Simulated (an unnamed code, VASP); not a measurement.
Two plane-wave programs on MoSe

```xyz
2
Lattice="0.0000 2.8929 2.8929 2.8929 0.0000 2.8929 2.8929 2.8929 0.0000" Properties=species:S:1:pos:R:3 pbc="T T T"
Mo    0.0000    0.0000    0.0000
Se    2.8929    2.8929    2.8929
```

Alike in both runs: task single point; functional PBE-based screened hybrid with a share of 0.25 of exact exchange and HFSCREEN = 0.3; k mesh 4 × 4 × 4; occupations fermi-dirac, width 0.05 eV; no spin polarisation.

|  | VASP | unnamed code |
| --- | --- | --- |
| version | VASP 6.6.1 | unnamed code |
| potentials or method | VASP PAW PBE potentials, release 64 (Mo_sv, Se) | unnamed-code PAW |
| plane-wave cutoff (eV) | 520 | 420 |
| valence electrons in the cell | 20 | 30 |

|  | VASP | unnamed code | unnamed code less VASP |
| --- | --- | --- | --- |
| gap on the k mesh at the Fermi level (eV) | none | none | - |
| pressure (GPa) | -23.5 | -23.5 | -0.03 |

VASP's potentials were made for PBE, not for PBE-based screened hybrid. A gap of «none» marks a metal or a gap that the smearing closes. With one functional, cell and mesh, what is left measures potentials, basis and numerics. VASP's potentials hold 20 valence electrons a cell and the unnamed code's 30, so a difference there can come from the potentials and not from the codes.

The k mesh is coarse, so the values compare programs but aren't converged.

How long it took:

- unnamed code: 17 s of wall time on 1 NVIDIA H100 GPU, with 2 threads of an AMD EPYC 7R13 (Zen 3).

Each time is that of a single run on a host shared with other jobs, which can slow it. A time includes anything else that the run computed. The unnamed code was a development build.
